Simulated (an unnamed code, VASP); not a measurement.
## Zr in VASP and in the unnamed code

```
Zr
1.0
    -2.46317    4.26276    3.08074
     2.46317   -4.26276    3.08074
     2.46317    4.26276   -3.08074
Zr
6
Direct
  0.25000 0.25000 0.00000
  0.75000 0.75000 0.00000
  0.33357 0.99998 0.33355
  0.83357 0.50002 0.33359
  0.66643 0.00002 0.66645
  0.16643 0.49998 0.66641
```

Alike in both runs: functional LDA; k mesh 8 × 8 × 8; occupations gaussian, width 0.1 eV; no spin polarisation.

The unnamed code relaxed the structure, and its values are those at the end. VASP's run is a single point on that final structure, the one shown.

|  | VASP | unnamed code |
| --- | --- | --- |
| version | VASP 6.6.1 | unnamed code |
| potentials or method | VASP PAW LDA potentials, release 64 (Zr_sv) | scalar-relativistic, plane waves, PAW |
| plane-wave cutoff (eV) | 500 | 420 |
| valence electrons in the cell | 72 | 72 |

The unnamed code gave:

```
gap on the k mesh at the Fermi level (eV) : none
pressure (GPa)                            : 0.0
```

Q: What did VASP give for the same quantities?

A: gap on the k mesh at the Fermi level (eV): none; pressure (GPa): 0.1.

The unnamed code warns that its potentials were made for another functional, while VASP's fit it. LDA's correlation is that of Perdew and Zunger in VASP and of Perdew and Wang (1992) in the unnamed code. A gap of «none» marks a metal or a gap that the smearing closes.

Time and hardware:

- unnamed code: 27 s of wall time on 2 threads of an Intel Xeon at 2.3 GHz, started by `dft run input.yaml --threads 2 --pin off --max-ram 6144MiB --backend cpu --events-out ev --progress --plain --runs-dir out`.

Each time is that of a single run on a shared host, so it is rough. The unnamed code's time covers its whole relaxation, of 2 steps. The unnamed code was a development build. These times show the scale of the cost.
